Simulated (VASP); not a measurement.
Set up this calculation in VASP 6.6.1, as the native input.

* Task: single point
* Functional: PBEsol
* Potentials or basis: VASP PAW PBE potentials, release 64 (Mg, Se)
* Cutoff: 600 eV
* k mesh: 4 × 4 × 4
* Occupations: gaussian, width 0.1 eV
* Spin: no spin polarisation
* Dipole correction: no
* Further INCAR settings: ALGO = Normal; EDIFF = 1e-06; NBANDS = 16

The structure of MgSe lies in POSCAR:

```
MgSe
1.0
    4.3005706420      0.0000000000      0.0000000000
    0.0000000000      6.0819252789      0.0000000000
    0.0000000000      0.0000000000      4.1177021734
Mg Se
2 2
Direct
    0.0000000000      0.0000000000      0.0000000000
    0.5000000000      0.5000000000      0.4999899000
    0.5000000000      0.2500000000      0.0000000000
    0.0000000000      0.7500000000      0.4999899000
```

One way to write it, as run:

INCAR

```
  ALGO = Normal
  EDIFF = 1E-6
  ENCUT = 600
  GGA = PS
  GGA_COMPAT = F
  ISIF = 2
  ISMEAR = 0
  LASPH = T
  LCHARG = F
  LREAL = F
  LWAVE = F
  NBANDS = 16
  NELM = 120
  PREC = Accurate
  SIGMA = 0.1
```

KPOINTS

```
k-points
0
Gamma
  4 4 4
```

Potentials or basis: VASP PAW PBE potentials, release 64 (Mg, Se).

Launch:

```sh
$ cat potpaw_PBE.64/Mg/POTCAR potpaw_PBE.64/Se/POTCAR > POTCAR
$ mpirun -np 1 vasp_std > vasp.out
```

Results of the run:

```yaml
Pressure: -1.2 GPa
Largest_force: 0.214 eV/Å
Band_gap_on_the_k_mesh: 2.29 eV
```

Caveat: the PAW data sets were made with another functional, which shifts forces and pressure a little.

It took 42 s on 1 thread of Intel(R) Xeon(R) Platinum 8375C CPU @ 2.90GHz (Ice Lake) (shared host), peak memory 0.27 GiB.
